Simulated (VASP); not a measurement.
Set up this calculation in VASP 6.6.1, as the native input.

```
Task                   : single point
Functional             : PBEsol
Potentials or basis    : VASP PAW PBE potentials, release 64 (Ba_sv, O, Zr_sv)
Cutoff                 : 600 eV
k mesh                 : 6 × 6 × 6
Occupations            : gaussian, width 0.02 eV
Spin                   : no spin polarisation
Dipole correction      : no
Further INCAR settings : ALGO = Normal; EDIFF = 1e-06; NBANDS = 28
```

The structure of BaZrO3 lies in POSCAR:

```
BaZrO3
1.0
    4.0133718488      0.0000000000      0.0000000000
    0.0000000000      4.0133718488      0.0000000000
    0.0000000000      0.0000000000      4.3196071445
Ba O Zr
1 3 1
Direct
    0.0000000000      0.0000000000      0.0000000000
    0.5000000000      0.5000000000      0.0000000000
    0.0000000000      0.5000000000      0.5000000000
    0.5000000000      0.0000000000      0.5000000000
    0.5000000000      0.5000000000      0.5000000000
```

One way to write it, as run:

INCAR

```
SYSTEM = BaZrO3
PREC     = Accurate       ! precision mode
ENCUT    = 600            ! plane-wave cutoff, eV
EDIFF    = 1E-6           ! SCF threshold, eV
ISMEAR   = 0              ! smearing method
SIGMA    = 0.02           ! smearing width, eV
LREAL    = .FALSE.        ! projectors in reciprocal space
LASPH    = .TRUE.         ! aspherical terms in the spheres
NELM     = 120            ! most SCF steps
ALGO     = Normal         ! electronic algorithm
ISIF     = 2              ! what is computed and relaxed
LWAVE    = .FALSE.        ! write WAVECAR
LCHARG   = .FALSE.        ! write CHGCAR
GGA      = PS             ! functional
NBANDS   = 28             ! bands
GGA_COMPAT= .FALSE.
```

KPOINTS

```
Automatic mesh
0
G
  6 6 6
  0 0 0
```

Potentials or basis: VASP PAW PBE potentials, release 64 (Ba_sv, O, Zr_sv).

Run with:

```console
$ cat potpaw_PBE.64/Ba_sv/POTCAR potpaw_PBE.64/O/POTCAR potpaw_PBE.64/Zr_sv/POTCAR > POTCAR
$ mpirun -np 1 vasp_std > vasp.out
```

It gave:

```json
{
 "Pressure": "11.8 GPa",
 "Band gap on the k mesh": "3.03 eV (least direct gap 3.17 eV)"
}
```

Caveat: the stress differs along the axes, from -2 to 19 GPa; the PAW data sets were made with another functional, which shifts forces and pressure a little; spin-orbit coupling is left out, which moves the levels of the heavy elements.

Run time: 120 s on 1 thread of Intel Xeon 8481C (shared host), peak memory 0.25 GiB.
